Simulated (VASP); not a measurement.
Crystal: Dy3GaS2.

```
Dy Ga S
1.0
     3.54002   -3.58371    0.00000
     3.54002    3.58371    0.00000
     0.00000    0.00000    6.26871
Dy Ga S
3 1 2
Direct
  0.00000 0.50000 0.00000
  0.50000 0.00000 0.00000
  0.50000 0.50000 0.00000
  0.00000 0.00000 0.00000
  0.50000 0.50000 0.67219
  0.50000 0.50000 0.32781
```

The cell was generated, and may not be a known phase.

- Program: VASP 6.6.1
- Task: relaxation of cell and atoms
- Functional: PBE
- Potentials or basis: VASP PAW PBE potentials, release 64 (Dy_3, Ga_d, S), 4f in core
- Cutoff: 500 eV
- k mesh: 3 × 3 × 3
- Occupations: gaussian, width 0.2 eV
- Spin: no spin polarisation

At the start: pressure 31.5 GPa; volume 26.51 Å³/atom.

Question: How do energy, volume and symmetry change on relaxing?

Answer: Over 11 steps the energy falls by 1155.3 meV/atom and the volume is 43.34 Å³/atom (+63.5 %); space group Cmmm (No. 65, to 0.1 Å) before and after.

Step by step:
| step | energy change (eV) | largest force (eV/Å) | pressure (GPa) | volume (Å³) |
| --- | --- | --- | --- | --- |
| 1 | 0.0000 | 7.2532 | 31.54 | 159.05 |
| 2 | -5.2309 | 1.9683 | -1.54 | 310.96 |
| 3 | -6.1376 | 0.8419 | 2.17 | 233.61 |
| 4 | -6.1429 | 1.1248 | 1.15 | 243.54 |
| 5 | -6.1491 | 1.0088 | 1.58 | 239.12 |
| 6 | -6.8415 | 0.7975 | -0.01 | 258.16 |
| 7 | -6.9028 | 0.4675 | -0.57 | 268.98 |
| 8 | -6.9109 | 0.5774 | -0.43 | 266.04 |
| 9 | -6.9294 | 0.1770 | -0.13 | 261.54 |
| 10 | -6.9298 | 0.0940 | -0.18 | 262.15 |
| 11 | -6.9317 | 0.0287 | -0.01 | 260.07 |

Final structure:
```
Dy Ga S
1.0
     4.26368   -4.33965    0.00000
     4.26368    4.33965    0.00000
     0.00000    0.00000    7.02773
Dy Ga S
3 1 2
Direct
  0.00000 0.50000 0.00000
  0.50000 0.00000 0.00000
  0.50000 0.50000 0.00000
  0.00000 0.00000 0.00000
  0.50000 0.50000 0.64275
  0.50000 0.50000 0.35725
```

Caveat: the k points lie up to 0.34 Å⁻¹ apart in the final cell; the volume moved by over 15 % at a fixed basis, so the end points are rough; the run has no spin polarisation.

Run time: the PBE cell relaxation behind this (6 atoms in its input) needed 7.8 min of wall time on one MPI rank of Intel Xeon Platinum 8488C (Sapphire Rapids). Command: `mpirun -np 1 vasp_std > vasp.out`. The host was shared with other jobs.
